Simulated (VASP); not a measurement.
Set up this calculation in VASP 6.6.1, as the native input.

```yaml
Task: single point
Functional: LDA
Potentials_or_basis: VASP PAW LDA potentials, release 64 (O, H, Na_sv, Cl)
Cutoff: 840 eV
k_mesh: 1 × 1 × 1
Occupations: fermi-dirac, width 0.02 eV
Spin: no spin polarisation
Dipole_correction: no
Further_INCAR_settings: LREAL = Auto; ALGO = Normal; EDIFF = 1e-06; NBANDS = 70
```

The structure of NaH20ClO10 lies in POSCAR:

```
NaH20ClO10
1.0
    7.2329760000      0.0000000000      0.0000000000
    0.0000000000      7.2329760000      0.0000000000
    0.0000000000      0.0000000000      7.2329760000
O H Na Cl
10 20 1 1
Direct
    0.2217897585      0.6054769157      0.2989364267
    0.9916388496      0.4006926056      0.6593551534
    0.7602264960      0.1554546842      0.5028497260
    0.3908488014     -0.0298770520      0.5354918916
    0.5613180522      0.7995878875      0.9152249365
    0.1899494758      0.1664598362      1.0960495376
    0.8723380252      0.6253166055      0.3702487054
    0.2867284504      0.6196895994      0.7013019261
    0.4815445261      0.2991161591      0.7195655011
    0.5791806858      0.8002929914      0.2793732483
    0.0841009289      0.6089886099      0.3167714092
    0.2581095250      0.4867291140      0.2408413909
    0.9305989678      0.5052277237      0.5996148750
    0.9203127454      0.2892723548      0.6168968347
    0.7168971665      0.1761515592      0.3777145120
    0.6846006402      0.2363619069      0.5818628459
    0.3996142114      0.0891610867      0.6061820197
    0.5133848087     -0.0310660508      0.4719219309
    0.5439669646      0.9114505565      0.8495396639
    0.4772724256      0.7101226383      0.8610425363
    0.3084069407      0.2523027866      1.0924825411
    0.1320065212      0.1900739060      0.9765275040
    0.7794855119      0.7309024667      0.3533676871
    0.7992007716      0.5254960061      0.2987981710
    0.2985907875      0.7058920146      0.5991448057
    0.1850552248      0.5288417935      0.6669730412
    0.4210161903      0.4234494902      0.6837711061
    0.5309018031      0.3064437100      0.8457099816
    0.5730283081      0.7919699996      0.1434679169
    0.4972088944      0.7015369607      0.3281222003
    0.2401224613      0.9045377726      0.2448093288
    0.5690050679      0.3684928583      0.1249416561
```

The input as run:

INCAR

```
PREC = Accurate ; ENCUT = 840
EDIFF = 1E-6 ; ISMEAR = -1
SIGMA = 0.02 ; LREAL = Auto
LASPH = T ; NELM = 120
ALGO = Normal ; ISIF = 2
LWAVE = F ; LCHARG = F
NBANDS = 70 ; GGA_COMPAT = F
```

KPOINTS

```
regular mesh
0
Gamma
  1 1 1
```

Potentials or basis: VASP PAW LDA potentials, release 64 (O, H, Na_sv, Cl).

Run with:

```bash
$ cat potpaw_LDA.64/O/POTCAR potpaw_LDA.64/H/POTCAR potpaw_LDA.64/Na_sv/POTCAR potpaw_LDA.64/Cl/POTCAR > POTCAR
$ mpirun -np 1 vasp_gam > vasp.out
```

It gave:

| Quantity | Value |
| --- | --- |
| Pressure | -1.0 GPa |
| Largest force | 1.991 eV/Å |
| Band gap on the k mesh | 4.28 eV |

Caveat: the k points lie up to 0.87 Å⁻¹ apart.

Wall time 56 s on 1 thread of AMD EPYC 7R13 Processor (Zen 3), on a shared host, peak memory 0.48 GiB.
